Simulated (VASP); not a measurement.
Ba2CoWO6, 10 atoms in the cell. It takes space group Fm-3m (No. 225, cubic). The conventional cell has a = 7.770 Å, b = 7.770 Å, c = 7.770 Å, α = 90.00°, β = 90.00°, γ = 90.00°. Within 3.6 Å of Ba (site symmetry -43m) lie 12 O at 2.75 Å and 4 Co at 3.36 Å and 4 W at 3.36 Å. Within 2.7 Å of Co (site symmetry m-3m) lie 6 O at 2.04 Å. Within 2.4 Å of W (site symmetry m-3m) lie 6 O at 1.85 Å. Within 2.4 Å of O (site symmetry 4mm) lie 1 W at 1.85 Å and 1 Co at 2.04 Å. 

* Program: VASP 6.6.1
* Task: single point
* Functional: PBEsol
* Potentials or basis: VASP PAW PBE potentials, release 64 (Ba_sv, Co, W_sv, O)
* Cutoff: 520 eV
* k mesh: 6 × 6 × 6
* Occupations: fermi-dirac, width 0.1 eV
* Spin: collinear spin, ferromagnetic start
* Starting moments: [0.0, 0.0, 2.5, 0.0, 0.0, 0.0, 0.0, 0.0, 0.0, 0.0] μB
* Hubbard terms: Co d U = 3.0 eV
* Dipole correction: no
* Further INCAR settings: ALGO = Normal; EDIFF = 1e-06; NBANDS = 54

Potentials or basis: VASP PAW PBE potentials, release 64 (Ba_sv, Co, W_sv, O).

The run is started by

```console
$ cat potpaw_PBE.64/Ba_sv/POTCAR potpaw_PBE.64/Co/POTCAR potpaw_PBE.64/W_sv/POTCAR potpaw_PBE.64/O/POTCAR > POTCAR
$ mpirun -np 1 vasp_std > vasp.out
```

Hardware: 1 thread of Intel Xeon 8259CL, on a shared host.

Question: Estimate the wall time of this run.

Answer: It took 8.4 min on 1 thread of Intel Xeon 8259CL, on a shared host, peak memory 0.39 GiB. Counts: scf iterations 17, k points 16.
